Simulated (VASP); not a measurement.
# CdTe in VASP: relaxation of the atoms with PBE

Aim: the relaxation of the atoms of CdTe with PBE.

All numbers are computed with VASP 6.6.1; they aren't measurements. Logs are shortened: lines on timing, memory, paths and dates and some standing lists are left out, and cuts for length are marked.

## (1) The cell of the first run

The cell holds a slab with vacuum, 8 atoms: a = 4.533 Å, b = 4.533 Å, c = 29.217 Å, α = 90.00°, β = 90.00°, γ = 90.00°.

## (2) Relaxation of the atoms, PBE

Input file INCAR:

```
ALGO = Normal
DIPOL = 0.5 0.5 0.500
EDIFF = 1E-7
EDIFFG = -0.04
ENCUT = 520
GGA = PE
IBRION = 2
IDIPOL = 3
ISIF = 2
ISMEAR = 0
KPAR = 4
LASPH = T
LCHARG = F
LDIPOL = T
LREAL = F
LWAVE = F
NELM = 60
NSW = 60
PREC = Accurate
SIGMA = 0.05
```

Input file KPOINTS:

```
k-points
0
Gamma
  6 6 1
```

Input file POSCAR:

```
CdTe
1.0
    4.5325544700      0.0000000000      0.0000000000
    0.0000000000      4.5325544700      0.0000000000
    0.0000000000      0.0000000000     29.2174999020
Te Cd
4 4
Selective dynamics
Direct
    0.0000000000      0.5000000000      0.3080345694  F F F
    0.5000000000      0.0000000000      0.4177290997  F F F
    0.0000000000      0.5000000000      0.5274236301  T T T
    0.5000000000      0.0000000000      0.6371181705  T T T
    0.5000000000      0.5000000000      0.3628818295  F F F
    0.0000000000      0.0000000000      0.4725763699  F F F
    0.5000000000      0.5000000000      0.5822709003  T T T
    0.0000000000      0.0000000000      0.6919654306  T T T
```

Potentials or basis: VASP PAW PBE potentials, release 64 (Te, Cd).

On the command line:

```bash
cat potpaw_PBE.64/Te/POTCAR potpaw_PBE.64/Cd/POTCAR > POTCAR
mpirun -np 4 vasp_std > vasp.out
```

OUTCAR:

```text
EDIFF = 1E-7
   EDIFFG = -0.04
   ENCUT = 520
   GGA = PE
   IBRION = 2
   ISIF = 2
   ISMEAR = 0
   LASPH = T
   LREAL = F
   NELM = 60
   NSW = 60
   PREC = Accurate

 ion  position               nearest neighbor table
   1  0.000  0.500  0.308-   5 2.78   5 2.78
   2  0.500  0.000  0.418-   5 2.78   6 2.78   5 2.78   6 2.78
   3  0.000  0.500  0.527-   6 2.78   6 2.78   7 2.78   7 2.78
   4  0.500  0.000  0.637-   8 2.78   8 2.78   7 2.78   7 2.78
   5  0.500  0.500  0.363-   1 2.78   1 2.78   2 2.78   2 2.78
   6  0.000  0.000  0.473-   3 2.78   3 2.78   2 2.78   2 2.78
   7  0.500  0.500  0.582-   3 2.78   4 2.78   4 2.78   3 2.78
   8  0.000  0.000  0.692-   4 2.78   4 2.78

  LATTYP: Found a simple tetragonal cell.
 ALAT       =     4.5325544700
 C/A-ratio  =     6.4461442428

  Lattice vectors:

 A1 = (   4.5325544700,   0.0000000000,   0.0000000000)
 A2 = (   0.0000000000,   4.5325544700,   0.0000000000)
 A3 = (   0.0000000000,   0.0000000000,  29.2174999020)

Analysis of symmetry for initial positions (statically):
=====================================================================
 Subroutine PRICEL returns:
 Original cell was already a primitive cell.

 Routine SETGRP: Setting up the symmetry group for a
 simple tetragonal supercell.

 Subroutine GETGRP returns: Found  4 space group operations
 (whereof  4 operations were pure point group operations)
 out of a pool of 16 trial point group operations.

The static configuration has the point symmetry C_2v.

Analysis of symmetry for dynamics (positions and initial velocities):
=====================================================================
 Subroutine PRICEL returns:
 Original cell was already a primitive cell.

 Routine SETGRP: Setting up the symmetry group for a
 simple tetragonal supercell.

 Subroutine GETGRP returns: Found  4 space group operations
 (whereof  4 operations were pure point group operations)
 out of a pool of 16 trial point group operations.

The dynamic configuration has the point symmetry C_2v.

Analysis of constrained symmetry for selective dynamics:
=====================================================================
 Subroutine PRICEL returns:
 Original cell was already a primitive cell.

 Routine SETGRP: Setting up the symmetry group for a
 simple tetragonal supercell.

 Subroutine GETGRP returns: Found  4 space group operations
 (whereof  4 operations were pure point group operations)
 out of a pool of 16 trial point group operations.

The constrained configuration has the point symmetry C_2v.

 Subroutine INISYM returns: Found  4 space group operations
 (whereof  4 operations are pure point group operations),
 and found     1 'primitive' translations

----------------------------------------------------------------------------------------

                                     Primitive cell

  volume of cell :     600.2458

  direct lattice vectors                    reciprocal lattice vectors
     4.532554470  0.000000000  0.000000000     0.220626141  0.000000000  0.000000000
     0.000000000  4.532554470  0.000000000     0.000000000  0.220626141  0.000000000
     0.000000000  0.000000000 29.217499902     0.000000000  0.000000000  0.034226063

  length of vectors
     4.532554470  4.532554470 29.217499902     0.220626141  0.220626141  0.034226063

  position of ions in fractional coordinates (direct lattice)
     0.000000000  0.500000000  0.308034569
     0.500000000  0.000000000  0.417729100
     0.000000000  0.500000000  0.527423630
     0.500000000  0.000000000  0.637118171
     0.500000000  0.500000000  0.362881829
     0.000000000  0.000000000  0.472576370
     0.500000000  0.500000000  0.582270900
     0.000000000  0.000000000  0.691965431

  ion indices of the primitive-cell ions
   primitive index   ion index
[... 27 lines left out ...]
  Shift w.r.t. Gamma in fractional coordinates (k-lattice)
     0.000000000  0.000000000  0.000000000

 Subroutine IBZKPT returns following result:
 ===========================================

 Found     16 irreducible k-points:

 Following reciprocal coordinates:
            Coordinates               Weight
  0.000000  0.000000  0.000000      1.000000
  0.166667  0.000000  0.000000      2.000000
  0.000000  0.166667  0.000000      2.000000
  0.333333  0.000000  0.000000      2.000000
  0.000000  0.333333  0.000000      2.000000
  0.500000  0.000000  0.000000      1.000000
[... 8 lines left out ...]
 -0.333333  0.500000  0.000000      2.000000
  0.500000  0.500000  0.000000      1.000000
   k-points           NKPTS =     16   k-points in BZ     NKDIM =     16   number of bands    NBANDS=     43
   number of dos      NEDOS =    301   number of ions     NIONS =      8
   total plane-waves  NPLWV = 290304
   dimension x,y,z NGX =    36 NGY =   36 NGZ =  224
   dimension x,y,z NGXF=    72 NGYF=   72 NGZF=  448
   ions per type =               4   4
   NGX,Y,Z   is equivalent  to a cutoff of  13.20, 13.20, 12.75 a.u.
   NGXF,Y,Z  is equivalent  to a cutoff of  26.41, 26.41, 25.49 a.u.
 SYSTEM =  unknown system
   PREC   = accura    normal or accurate (medium, high low for compatibility)
   ISTART =      0    job   : 0-new  1-cont  2-samecut
   ICHARG =      2    charge: 1-file 2-atom 10-const
   ISPIN  =      1    spin polarized calculation?
   LNONCOLLINEAR =      F non collinear calculations
   LSORBIT =      F    spin-orbit coupling
   LASPH  =      T    aspherical Exc in radial PAW
   ENCUT  =  520.0 eV  38.22 Ry    6.18 a.u.   8.43  8.43 54.33*2*pi/ulx,y,z
   NELM   =     60;   NELMIN=  2; NELMDL= -5     # of ELM steps
   EDIFF  = 0.1E-06   stopping-criterion for ELM
   LREAL  =      F    real-space projection
   EDIFFG = -.4E-01   stopping-criterion for IOM
   NSW    =     60    number of steps for IOM
   IBRION =      2    ionic relax: 0-MD 1-quasi-New 2-CG
   NFREE  =      1    steps in history (QN), initial steepest desc. (CG)
   ISIF   =      2    stress and relaxation
   ISYM   =      2    0-nonsym 1-usesym 2-fastsym
   POTIM  = 0.5000    time-step for ionic-motion
   TEBEG  =    0.0;   TEEND  =   0.0 temperature during run
   PSTRESS=    0.0 pullay stress
   NELECT =      72.0000    total number of electrons
   NUPDOWN=      -1.0000    fix difference up-down
   EMIN   =  10.00;   EMAX   =-10.00  energy-range for DOS
   EFERMI =   0.00;   METHOD = LEGACY
   ISMEAR =     0;   SIGMA  =   0.05  broadening in eV -4-tet -1-fermi 0-gaus
   EFERMI_NEDOS =   21; number of points for ismear=-14 and -15
   IALGO  =     38    algorithm
   IMIX   =      4    mixing-type and parameters
     AMIX     =   0.40;   BMIX     =  1.00
     AMIX_MAG =   1.60;   BMIX_MAG =  1.00
  volume/ion in A,a.u.               =      75.03       506.33
  Fermi-wavevector in a.u.,A,eV,Ry     =   0.807376  1.525720  8.869044  0.651856
  Thomas-Fermi vector in A             =   1.915984
   LORBIT       =      0    0 simple, 1 ext, 2 COOP (PROOUT), +10 PAW based schemes
   GGA     = PE    functional components
   LHFCALC =     F    Hartree Fock is set to
   AEXX    =    0.0000 exact exchange contribution
   IVDW    =     0    specifies the selected vdW correction
   LEPSILON=     F    determine dielectric tensor
   LRPA    =     F    only Hartree local field effects (RPA)
 conjugate gradient relaxation of ions
 non-spin polarized calculation
 Gauss-broadening in eV      SIGMA  =   0.05
  energy-cutoff  :      520.00
  volume of cell :      600.25
 maximum number of plane-waves:     16213
 NGX is ok and might be reduce to    36

--------------------------------------- Ionic step        1  -------------------------------------------

 number of electron      72.0000003 magnetization

 Free energy of the ion-electron system (eV)
  ---------------------------------------------------
  ext. energy  EPLUGINS =         0.00000000
  ---------------------------------------------------
  free energy    TOTEN  =       -16.31246679 eV

  energy without entropy =      -16.29955176  energy(sigma->0) =      -16.30600927

------------------------ aborting loop because EDIFF is reached ----------------------------------------

  FORCE on cell =-STRESS in cart. coord.  units (eV):
  Direction    XX          YY          ZZ          XY          YZ          ZX
  --------------------------------------------------------------------------------------
  -------------------------------------------------------------------------------------
  Total        6.0331728      4.5951187      6.2538012      0.0000000      0.0000000      0.0000000
  in kB       16.1037580     12.2653007     16.6926597      0.0000000      0.0000000      0.0000000
  external PRESSURE =      15.0205728 kB  Pullay stress =       0.0000000 kB
[... 107 lines left out ...]
  FREE ENERGIE OF THE ION-ELECTRON SYSTEM (eV)
  ---------------------------------------------------
  free  energy   TOTEN  =       -16.3597575837 eV

  energy  without entropy=      -16.3480801110  energy(sigma->0) =      -16.35391885

 dipolmoment           0.000000      0.000000      0.018950 electrons x Angstroem

[... ionic steps 4 to 9 ...]

--------------------------------------- Ionic step       10  -------------------------------------------

 number of electron      72.0000002 magnetization

------------------------ aborting loop because EDIFF is reached ----------------------------------------
[... 79 lines left out ...]
--------------------------------------- Ionic step       12  -------------------------------------------

 number of electron      72.0000000 magnetization

 dipolmoment           0.000000      0.000000     -0.232818 electrons x Angstroem

 Free energy of the ion-electron system (eV)
  ---------------------------------------------------
  ext. energy  EPLUGINS =         0.00000000
  ---------------------------------------------------
  free energy    TOTEN  =       -16.50921476 eV

  energy without entropy =      -16.49679024  energy(sigma->0) =      -16.50300250

 E-fermi :  -1.5144     XC(G=0):  -4.4817

 val. band max:       -1.5202423934   @ k =   0.1667   0.1667   0.0000
 cond. band min:      -1.5048921345   @ k =   0.1667   0.1667   0.0000
 fundamental gap:      0.0153502589
 Fermi energy:        -1.5144250580

 k-point     1 :       0.0000    0.0000    0.0000
  band No.  band energies     occupation
      1     -13.0197      2.00000
      2     -12.7351      2.00000
      3     -12.5162      2.00000
      4     -11.5480      2.00000
      5     -10.3401      2.00000
      6     -10.2886      2.00000
[... 725 lines left out ...]
     42       1.5277      0.00000
     43       2.3473      0.00000

------------------------ aborting loop because EDIFF is reached ----------------------------------------

 vacuum level on the upper side and lower side of the slab       (xc-potential included)        -1.014         1.000

  FORCE on cell =-STRESS in cart. coord.  units (eV):
  Direction    XX          YY          ZZ          XY          YZ          ZX
  --------------------------------------------------------------------------------------
  -------------------------------------------------------------------------------------
  Total        3.6893649      1.0444478      2.0672073      0.0000000      0.0000000      0.0000000
  in kB        9.8476606      2.7878424      5.5177943      0.0000000      0.0000000      0.0000000
  external PRESSURE =       6.0510991 kB  Pullay stress =       0.0000000 kB
[... 23 lines left out ...]
  FREE ENERGIE OF THE ION-ELECTRON SYSTEM (eV)
  ---------------------------------------------------
  free  energy   TOTEN  =       -16.5092147590 eV

  energy  without entropy=      -16.4967902369  energy(sigma->0) =      -16.50300250

 reached required accuracy - stopping structural energy minimisation

 vacuum level on the upper side and lower side of the slab         2.395         4.446
```

Wall time 28 min (4 MPI ranks of Intel Xeon Platinum 8488C (Sapphire Rapids), shared host); peak memory 0.92 GiB.

Results:

```yaml
Free_energy: -16.5092 eV
Energy_gained_by_relaxing: 24.6 meV/atom
Ionic_steps: 12
Band_gap_on_the_k_mesh: 0.02 eV
```

The path:
```tsv
step	energy change (eV)	largest force on free atoms (eV/Å)	pressure (GPa)
1	0.0000	0.5085	1.50
2	-0.0226	0.4488	1.47
3	-0.0473	0.3635	1.39
4	-0.0677	0.3410	1.33
5	-0.1098	0.2797	1.14
6	-0.1143	0.6083	0.81
7	-0.1248	0.4028	0.95
8	-0.1524	0.2782	0.86
9	-0.1925	0.1191	0.64
10	-0.1934	0.1224	0.60
11	-0.1958	0.1043	0.61
12	-0.1967	0.0369	0.61
```

Final structure:
```
Te Cd
1.0
     4.53255    0.00000    0.00000
     0.00000    4.53255    0.00000
     0.00000    0.00000   29.21750
Te Cd
4 4
Direct
  0.00000 0.50000 0.30803
  0.50000 0.00000 0.41773
  0.00000 0.50000 0.53425
  0.50000 0.00000 0.65408
  0.50000 0.50000 0.36288
  0.00000 0.00000 0.47258
  0.50000 0.50000 0.59162
  0.00000 0.00000 0.71334
```

Caveat: semilocal functionals underestimate gaps, and a narrow one can read as zero; spin-orbit coupling is left out, which moves the levels of the heavy elements.
